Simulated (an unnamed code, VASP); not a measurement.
Al8Ru7 in VASP and in the unnamed code

Contents of POSCAR:

```
Al8Ru7
1.0
    6.0068828300      0.0000000000      0.0000000000
    0.0000000000      6.0068828300      0.0000000000
    0.0000000000      0.0000000000      6.0068828300
Al Ru
8 7
Direct
   -0.0002104500     -0.0025876100     -0.0001089000
   -0.0001484300     -0.0025683100      0.4977973600
   -0.0001977800      0.4994780300     -0.0001516100
   -0.0001481800      0.4994632600      0.4978325900
    0.5019161100     -0.0025917500     -0.0001154000
    0.5018509100     -0.0025866500      0.4977916000
    0.5018992700      0.4994894200     -0.0001501600
    0.5018349800      0.4994678700      0.4978260100
    0.2508507300      0.2484516500      0.2487988900
    0.2508392100      0.7484337500      0.2488172700
    0.2508507000      0.7484719700      0.7488400100
    0.7508464500      0.2484662000      0.2488629500
    0.7508393000      0.2484453200      0.7488294400
    0.7508513900      0.7484338300      0.2488601200
    0.7508549300      0.7484627300      0.7488175100
```

File INCAR.step1:

```
PREC = Accurate
ENCUT = 440
ISMEAR = 1
SIGMA = 0.1
LREAL = False
LASPH = True
NELM = 120
NBANDS = 74
GGA = PE
ALGO = Normal
EDIFF = 1E-5
LWAVE = True
LCHARG = False
GGA_COMPAT = False
```

The input INCAR.step2:

```
PREC = Accurate
ENCUT = 440
EDIFF = 1E-6
ISMEAR = 1
SIGMA = 0.1
LREAL = False
LASPH = True
NELM = 120
ALGO = Normal
ISIF = 2
LWAVE = False
LCHARG = False
METAGGA = R2SCAN
LMIXTAU = True
NBANDS = 74
ISTART = 1
GGA_COMPAT = False
```

File KPOINTS:

```
regular mesh
0
Gamma
  3 3 3
```

Input for the unnamed code:

```yaml
crystal:
  lattice:
    - [6.00688283, 0.0, 0.0]
    - [0.0, 6.00688283, 0.0]
    - [0.0, 0.0, 6.00688283]
  atoms:
    - { symbol: Al, position: [-0.00021045, -0.00258761, -0.0001089] }
    - { symbol: Al, position: [-0.00014843, -0.00256831, 0.49779736] }
    - { symbol: Ru, position: [0.25085073, 0.24845165, 0.24879889] }
    - { symbol: Al, position: [-0.00019778, 0.49947803, -0.00015161] }
    - { symbol: Ru, position: [0.25083921, 0.74843375, 0.24881727] }
    - { symbol: Al, position: [-0.00014818, 0.49946326, 0.49783259] }
    - { symbol: Ru, position: [0.2508507, 0.74847197, 0.74884001] }
    - { symbol: Al, position: [0.50191611, -0.00259175, -0.0001154] }
    - { symbol: Ru, position: [0.75084645, 0.2484662, 0.24886295] }
    - { symbol: Al, position: [0.50185091, -0.00258665, 0.4977916] }
    - { symbol: Ru, position: [0.7508393, 0.24844532, 0.74882944] }
    - { symbol: Al, position: [0.50189927, 0.49948942, -0.00015016] }
    - { symbol: Ru, position: [0.75085139, 0.74843383, 0.24886012] }
    - { symbol: Al, position: [0.50183498, 0.49946787, 0.49782601] }
    - { symbol: Ru, position: [0.75085493, 0.74846273, 0.74881751] }
basis:
  ecutwfc: 500
  xc_grid: 2
hamiltonian:
  xc: r2scan
  pseudopotentials: { kind: paw, paw: { folder: soft_1 } }
kpoints:
  mp_grid: { grid: [3, 3, 3] }
scf:
  occupations: { method: methfessel_paxton, width: 0.1 }
  max_iter: 140
output:
  forces: true
  eigenvalues: true
checkpoint:
  write: "../q0.end.r2scan.run"
  compress: false
  write_wavefunctions: false
  write_every: 100000
```

Alike in both runs: task single point; functional r2SCAN; k mesh 3 × 3 × 3; occupations methfessel-paxton of order 1, width 0.1 eV; no spin polarisation.

```csv
,VASP,unnamed code
version,VASP 6.6.1,unnamed code
potentials or method,"VASP PAW PBE potentials, release 64 (Al, Ru_pv)",plane-wave PAW DFT
plane-wave cutoff (eV),440,500
valence electrons in the cell,122,136
```

The unnamed code gave:

- rms of the force components (eV/Å): 0.059

**Question.** What did VASP give for the same quantities?

**Answer.** rms of the force components (eV/Å): 0.057.

VASP's potentials were made for PBE, not for r2SCAN. VASP's potentials hold 122 valence electrons a cell and the unnamed code's 136, so a difference there can come from the potentials and not from the codes. The unnamed code's warnings: structure snapped to symmetry.

Time and hardware:

|  | VASP | unnamed code |
| --- | --- | --- |
| wall time | not given | 16 s |
| run on | 1 core | 4 threads |
| processor | virtual AMD Turin | AMD EPYC 7R43 (Zen 3) |
| launch command | `mpirun -np 1 vasp_std > vasp.out` | `dft run input.yaml --threads 4 --pin off --max-ram 9420MiB --backend cpu --events-out ev --progress --plain --runs-dir out` |

Each time is that of a single run on a host shared with other jobs, which can slow it. A time includes anything else that the run computed. The unnamed code was a development build.
